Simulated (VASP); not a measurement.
## Pt6Cl7: single point with PBE

The system is Pt6Cl7.

```xyz
13
Lattice="0.0000 3.2986 0.0000 8.4059 -1.6493 -0.1801 -2.7611 1.6493 -7.5800" Properties=species:S:1:pos:R:3 pbc="T T T"
Cl    6.9157    0.0000   -0.4054
Cl   -1.2709    3.2986   -7.3547
Cl    3.5744    0.0000   -1.1786
Cl    2.0704    3.2986   -6.5816
Cl    2.8224    1.6493   -3.8801
Cl    4.9174    0.0000   -5.7293
Cl    0.7274    3.2986   -2.0309
Pt    4.5974    0.0000   -3.1508
Pt    1.0475    3.2986   -4.6094
Pt    7.7492    0.0000   -3.3126
Pt   -2.1044    3.2986   -4.4475
Pt    6.0272    1.6493   -1.7547
Pt   -0.3823    1.6493   -6.0054
```

- Program: VASP 6.6.1
- Task: single point
- Functional: PBE
- Potentials or basis: VASP PAW PBE potentials, release 64 (Cl, Pt)
- Cutoff: 500 eV
- k mesh: 5 × 5 × 5
- Occupations: methfessel-paxton, width 0.1974 eV
- Spin: no spin polarisation
- Dipole correction: no
- Further INCAR settings: ALGO = Normal; EDIFF = 1e-06; NBANDS = 66

The pressure is 19.7 GPa. The largest force is 0.047 eV/Å. The band gap on the k mesh is zero (an odd number of electrons rules out a gap without spin polarisation).

Forces on the atoms (eV/Å):
```
Cl  -0.009  0.000 -0.006
Cl   0.009  0.000  0.006
Cl  -0.009  0.000 -0.008
Cl   0.009  0.000  0.008
Cl   0.000  0.000  0.000
Cl   0.014  0.000  0.041
Cl  -0.014  0.000 -0.041
Pt   0.007  0.000  0.023
Pt  -0.007  0.000 -0.023
Pt  -0.017  0.000 -0.010
Pt   0.017  0.000  0.010
Pt  -0.019  0.000 -0.043
Pt   0.019  0.000  0.043
```

Stress tensor (GPa, compression positive):
```
19.71  0.00 -0.09
 0.00 19.75  0.00
-0.09  0.00 19.53
```

Levels at points of the mesh, in eV from the Fermi level:
| k point | band 50 | band 51 | band 52 | band 53 | band 54 | band 55 | band 56 | band 57 | band 58 | band 59 |
| --- | --- | --- | --- | --- | --- | --- | --- | --- | --- | --- |
| (0.00, 0.00, 0.00) | -0.81 | -0.53 | -0.53 | -0.41 | -0.32 | -0.15 | 0.11 | 0.67 | 0.75 | 1.25 |

Wall time 8.3 min on 1 thread of Intel(R) Xeon(R) Processor (Emerald Rapids), on a shared host, peak memory 0.53 GiB.

Caveat: the k points lie up to 0.39 Å⁻¹ apart, too coarse for converged energies and pressures of a metal; spin-orbit coupling is left out, which moves the levels of the heavy elements; an odd number of electrons without spin polarisation forces a metal; a magnetic or distorted state may lie lower.
